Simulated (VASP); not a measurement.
# HC31N (a cell with a defect) in VASP: settings compared, part 2 of 2

VASP 6.6.1. Earlier steps stand in the parts before.

**3. Single point, PBE**

The input, INCAR:

```
ALGO = Normal
EDIFF = 1E-6
ENCUT = 520
GGA = PE
GGA_COMPAT = False
ISIF = 2
ISMEAR = 0
LASPH = True
LCHARG = False
LREAL = Auto
LWAVE = False
NBANDS = 87
NELM = 120
PREC = Accurate
SIGMA = 0.01
```

The input, KPOINTS:

```
Automatic mesh
0
Gamma
  1 1 1
  0.25 0.25 0.25
```

The input, POSCAR:

```
HC31N
1.0
   -3.5716218700      3.5716218700      3.5716218700
    3.5716218700     -3.5716218700      3.5716218700
    3.5716218700      3.5716218700     -3.5716218700
C N H
31 1 1
Direct
    0.0031046918     -0.0070464995      0.0035044044
    0.0031175595      0.2541358388      0.7423192101
    0.0028718125      0.5057571663      0.5029150181
    0.0028782611      0.7535408459      0.2551361495
    0.2528175786      0.0034294102      0.7528211126
    0.2547613685      0.2538890260      0.5029299232
    0.1833965689      0.4344303799      0.1837867987
    0.2547618113      0.7535564498      0.0032928895
    0.5094908291      0.0064744860      0.5098629250
    0.5025282848      0.2538852768      0.2551230088
    0.5025233988      0.5057470488      0.0032759240
    0.5094920529      0.7605016053      0.7558715933
    0.7524082908      0.0034232598      0.2531948651
    0.7419588727      0.2541340373      0.0035138782
    0.7524189133      0.5038318734      0.7528193432
    0.7554400034      0.7605110507      0.5098880893
    0.0068155830      0.0027020226      0.7520361904
    0.0013293511      0.2523225916      0.4972382519
   -0.0064121484      0.5037575037      0.2531437908
    0.0013356751      0.7478682405      0.0017401218
    0.2547042154      0.0022943148      0.5044450876
    0.2527544674      0.2446093379      0.2531368788
    0.2527532487      0.5037654397     -0.0060183510
    0.2547007216      0.7550730281      0.7516887277
    0.5040706408      0.0023321211      0.2551056606
    0.4968614741      0.2523364267      0.0017405556
    0.5040608799      0.5057292358      0.7517136960
    0.7516501970      0.0026799384      0.0072079032
    0.7516554548      0.2578184121      0.7520256600
    0.7513053094      0.5057224901      0.5044476076
    0.7512975192      0.7550694161      0.2550975604
    0.5357715879      0.7867900804      0.5361694147
    0.0163100794      0.2673315121      0.0167237301
```

Potentials or basis: VASP PAW PBE potentials, release 64 (C, N, H).

On the command line:

```bash
$ cat potpaw_PBE.64/C/POTCAR potpaw_PBE.64/N/POTCAR potpaw_PBE.64/H/POTCAR > POTCAR
$ mpirun -np 1 vasp_std > vasp.out
```

OUTCAR:

```text
EDIFF = 1E-6
   ENCUT = 520
   GGA = PE
   ISIF = 2
   ISMEAR = 0
   LASPH = True
   LREAL = Auto
   NELM = 120
   PREC = Accurate

 ion  position               nearest neighbor table
   1  0.003  0.993  0.004-  20 1.51  22 1.55  28 1.58  17 1.58
   2  0.003  0.254  0.742-  18 1.51  23 1.55  17 1.58  29 1.58
   3  0.003  0.506  0.503-  19 1.52  24 1.55  18 1.55  30 1.56
   4  0.003  0.754  0.255-  19 1.52  21 1.55  20 1.55  31 1.56
   5  0.253  0.003  0.753-  17 1.52  26 1.53  24 1.54  21 1.54
   6  0.255  0.254  0.503-  22 1.52  27 1.55  18 1.55  21 1.56
[... 23 lines left out ...]
  30  0.751  0.506  0.504-  15 1.54  10 1.55  16 1.56   3 1.56
  31  0.751  0.755  0.255-  13 1.54  11 1.55  16 1.56   4 1.56
  32  0.536  0.787  0.536-  16 1.48   9 1.48  12 1.48
  33  0.016  0.267  0.017-   7 1.03

  LATTYP: Found a body centered cubic cell.
 ALAT       =     7.1432437400

  Lattice vectors:

 A1 = (  -3.5716218700,   3.5716218700,   3.5716218700)
 A2 = (   3.5716218700,  -3.5716218700,   3.5716218700)
 A3 = (   3.5716218700,   3.5716218700,  -3.5716218700)

Analysis of symmetry for initial positions (statically):
=====================================================================
 Subroutine PRICEL returns:
 Original cell was already a primitive cell.

 Routine SETGRP: Setting up the symmetry group for a
 body centered cubic supercell.

 Subroutine GETGRP returns: Found  1 space group operations
 (whereof  1 operations were pure point group operations)
 out of a pool of 48 trial point group operations.

The static configuration has the point symmetry C_1 .

Analysis of symmetry for dynamics (positions and initial velocities):
=====================================================================
 Subroutine PRICEL returns:
 Original cell was already a primitive cell.

 Routine SETGRP: Setting up the symmetry group for a
 body centered cubic supercell.

 Subroutine GETGRP returns: Found  1 space group operations
 (whereof  1 operations were pure point group operations)
 out of a pool of 48 trial point group operations.

The dynamic configuration has the point symmetry C_1 .

 Subroutine INISYM returns: Found  1 space group operations
 (whereof  1 operations are pure point group operations),
 and found     1 'primitive' translations

----------------------------------------------------------------------------------------

                                     Primitive cell

  volume of cell :     182.2453

  direct lattice vectors                    reciprocal lattice vectors
    -3.571621870  3.571621870  3.571621870     0.000000000  0.139992423  0.139992423
     3.571621870 -3.571621870  3.571621870     0.139992423  0.000000000  0.139992423
     3.571621870  3.571621870 -3.571621870     0.139992423  0.139992423  0.000000000

  length of vectors
     6.186230544  6.186230544  6.186230544     0.197979183  0.197979183  0.197979183

  position of ions in fractional coordinates (direct lattice)
     0.003104692  0.992953501  0.003504404
     0.003117559  0.254135839  0.742319210
     0.002871812  0.505757166  0.502915018
     0.002878261  0.753540846  0.255136149
     0.252817579  0.003429410  0.752821113
     0.254761368  0.253889026  0.502929923
[... 25 lines left out ...]
     0.535771588  0.786790080  0.536169415
     0.016310079  0.267331512  0.016723730

  ion indices of the primitive-cell ions
   primitive index   ion index
                 1           1
                 2           2
                 3           3
                 4           4
                 5           5
                 6           6
[... 25 lines left out ...]
                32          32
                33          33

----------------------------------------------------------------------------------------

 KPOINTS: Automatic mesh

Automatic generation of k-mesh.
 Grid dimensions read from file:
 generate k-points for:    1    1    1

 Generating k-lattice:

  Cartesian coordinates                     Fractional coordinates (reciprocal lattice)
     0.000000000  0.139992423  0.139992423     1.000000000  0.000000000  0.000000000
     0.139992423  0.000000000  0.139992423     0.000000000  1.000000000  0.000000000
     0.139992423  0.139992423  0.000000000     0.000000000  0.000000000  1.000000000

  Length of vectors
     0.197979183  0.197979183  0.197979183

  Shift w.r.t. Gamma in fractional coordinates (k-lattice)
     0.250000000  0.250000000  0.250000000

 Subroutine IBZKPT returns following result:
 ===========================================

 Found      1 irreducible k-points:

 Following reciprocal coordinates:
            Coordinates               Weight
  0.250000  0.250000  0.250000      2.000000
   k-points           NKPTS =      1   k-points in BZ     NKDIM =      1   number of bands    NBANDS=     87
   number of dos      NEDOS =    301   number of ions     NIONS =     33
   total plane-waves  NPLWV = 110592
   dimension x,y,z NGX =    48 NGY =   48 NGZ =   48
   dimension x,y,z NGXF=    96 NGYF=   96 NGZF=   96
   ions per type =              31   1   1
   NGX,Y,Z   is equivalent  to a cutoff of  12.90, 12.90, 12.90 a.u.
   NGXF,Y,Z  is equivalent  to a cutoff of  25.80, 25.80, 25.80 a.u.
 SYSTEM =  unknown system
   PREC   = accura    normal or accurate (medium, high low for compatibility)
   ISTART =      0    job   : 0-new  1-cont  2-samecut
   ICHARG =      2    charge: 1-file 2-atom 10-const
   ISPIN  =      1    spin polarized calculation?
   LNONCOLLINEAR =      F non collinear calculations
   LSORBIT =      F    spin-orbit coupling
   LASPH  =      T    aspherical Exc in radial PAW
   ENCUT  =  520.0 eV  38.22 Ry    6.18 a.u.  11.50 11.50 11.50*2*pi/ulx,y,z
   NELM   =    120;   NELMIN=  2; NELMDL= -5     # of ELM steps
   EDIFF  = 0.1E-05   stopping-criterion for ELM
   LREAL  =      T    real-space projection
   EDIFFG = 0.1E-04   stopping-criterion for IOM
   NSW    =      0    number of steps for IOM
   IBRION =     -1    ionic relax: 0-MD 1-quasi-New 2-CG
   NFREE  =      0    steps in history (QN), initial steepest desc. (CG)
   ISIF   =      2    stress and relaxation
   ISYM   =      2    0-nonsym 1-usesym 2-fastsym
   POTIM  = 0.5000    time-step for ionic-motion
   TEBEG  =    0.0;   TEEND  =   0.0 temperature during run
   PSTRESS=    0.0 pullay stress
   NELECT =     130.0000    total number of electrons
   NUPDOWN=      -1.0000    fix difference up-down
   EMIN   =  10.00;   EMAX   =-10.00  energy-range for DOS
   EFERMI =   0.00;   METHOD = LEGACY
   ISMEAR =     0;   SIGMA  =   0.01  broadening in eV -4-tet -1-fermi 0-gaus
   EFERMI_NEDOS =   21; number of points for ismear=-14 and -15
   IALGO  =     38    algorithm
   IMIX   =      4    mixing-type and parameters
     AMIX     =   0.40;   BMIX     =  1.00
     AMIX_MAG =   1.60;   BMIX_MAG =  1.00
  volume/ion in A,a.u.               =       5.52        37.27
  Fermi-wavevector in a.u.,A,eV,Ry     =   1.462751  2.764199 29.111586  2.139641
  Thomas-Fermi vector in A             =   2.578928
   LORBIT       =      0    0 simple, 1 ext, 2 COOP (PROOUT), +10 PAW based schemes
   GGA     = PE    functional components
   LHFCALC =     F    Hartree Fock is set to
   AEXX    =    0.0000 exact exchange contribution
   IVDW    =     0    specifies the selected vdW correction
   LEPSILON=     F    determine dielectric tensor
   LRPA    =     F    only Hartree local field effects (RPA)
 non-spin polarized calculation
 Gauss-broadening in eV      SIGMA  =   0.01
  energy-cutoff  :      520.00
  volume of cell :      182.25
 maximum number of plane-waves:      4904
 NGX is ok and might be reduce to    48

 number of electron     130.0000002 magnetization

 Free energy of the ion-electron system (eV)
  ---------------------------------------------------
  ext. energy  EPLUGINS =         0.00000000
  ---------------------------------------------------
  free energy    TOTEN  =      -286.10132872 eV

  energy without entropy =     -286.10132872  energy(sigma->0) =     -286.10132872

 E-fermi :   9.8242     XC(G=0): -13.2611

 val. band max:        9.7539652632   @ k =   0.2500   0.2500   0.2500
 cond. band min:      14.9446965396   @ k =   0.2500   0.2500   0.2500
 fundamental gap:      5.1907312764
 Fermi energy:         9.8242344602

 k-point     1 :       0.2500    0.2500    0.2500
  band No.  band energies     occupation
      1     -11.0804      2.00000
      2     -10.3383      2.00000
      3     -10.1258      2.00000
      4     -10.1254      2.00000
      5      -7.7913      2.00000
      6      -6.3358      2.00000
[... 69 lines left out ...]
     76      16.0900      0.00000
     77      16.8985      0.00000
 [bands above 77 left out]

------------------------ aborting loop because EDIFF is reached ----------------------------------------

  FORCE on cell =-STRESS in cart. coord.  units (eV):
  Direction    XX          YY          ZZ          XY          YZ          ZX
  --------------------------------------------------------------------------------------
  -------------------------------------------------------------------------------------
  Total       12.3405914     12.3155551     12.3355476      5.6739401      5.6647355      5.6890774
  in kB      108.4901087    108.2700062    108.4457671     49.8814329     49.8005118     50.0145090
  external PRESSURE =     108.4019607 kB  Pullay stress =       0.0000000 kB

 VOLUME and BASIS-vectors are now :
 -----------------------------------------------------------------------------
  energy-cutoff  :      520.00
  volume of cell :      182.25
      direct lattice vectors                 reciprocal lattice vectors
    -3.571621870  3.571621870  3.571621870     0.000000000  0.139992423  0.139992423
     3.571621870 -3.571621870  3.571621870     0.139992423  0.000000000  0.139992423
     3.571621870  3.571621870 -3.571621870     0.139992423  0.139992423  0.000000000

 POSITION                                       TOTAL-FORCE (eV/Angst)
 -----------------------------------------------------------------------------------
      3.54788     -3.52285      3.54503        -0.004585     -0.005595     -0.004040
      3.54783      1.75474     -1.73247        -0.001570      0.000693     -0.011084
      3.59234      0.00011      0.02041         0.004533      0.003229     -0.002435
      3.59233     -1.76983      1.79039         0.007124      0.002927      0.000007
      1.79807      3.57951     -1.77358        -0.006290     -0.005341      0.001848
      1.79316      1.79939      0.02043         0.004001      0.005166      0.000669
[... 25 lines left out ...]
      2.81154      1.01845      2.80870         0.002939      0.003718      0.002842
      0.95628     -0.83682      0.95333        -0.030270     -0.029376     -0.027455
 -----------------------------------------------------------------------------------
    total drift:                                0.074967      0.064165      0.069552

  FREE ENERGIE OF THE ION-ELECTRON SYSTEM (eV)
  ---------------------------------------------------
  free  energy   TOTEN  =      -286.1013287165 eV

  energy  without entropy=     -286.1013287165  energy(sigma->0) =     -286.10132872
```

It took 2.1 min on 1 thread of Intel Xeon 8481C, shared host; peak memory 0.31 GiB.

What came out:

```
Free energy            : -286.1013 eV
Pressure               : 10.8 GPa
Largest force          : 0.065 eV/Å
Band gap on the k mesh : 5.19 eV
```

Forces on the atoms (eV/Å):
```
C   -0.005 -0.006 -0.004
C   -0.002  0.001 -0.011
C    0.005  0.003 -0.002
C    0.007  0.003  0.000
C   -0.006 -0.005  0.002
C    0.004  0.005  0.001
C    0.037  0.040  0.036
C   -0.001 -0.003  0.010
C    0.000 -0.032 -0.008
C    0.004  0.009  0.002
C   -0.001  0.001  0.007
C   -0.004 -0.010 -0.030
C    0.004  0.001 -0.004
C   -0.009 -0.004 -0.007
C    0.001 -0.010  0.003
C   -0.037 -0.002  0.000
C    0.012  0.009 -0.003
C   -0.006 -0.012  0.016
C    0.003 -0.003  0.002
C   -0.009  0.008 -0.005
C    0.003  0.008  0.010
C    0.000  0.001 -0.003
C    0.001 -0.001  0.001
C   -0.004  0.008  0.006
C    0.004  0.005 -0.003
C    0.009 -0.012 -0.006
C   -0.002 -0.001  0.006
C    0.000  0.006  0.012
C    0.005  0.017  0.002
C    0.010 -0.003  0.000
C    0.002  0.004 -0.004
N    0.003  0.004  0.003
H   -0.030 -0.029 -0.027
```

Caveat: the k points lie up to 1.24 Å⁻¹ apart.
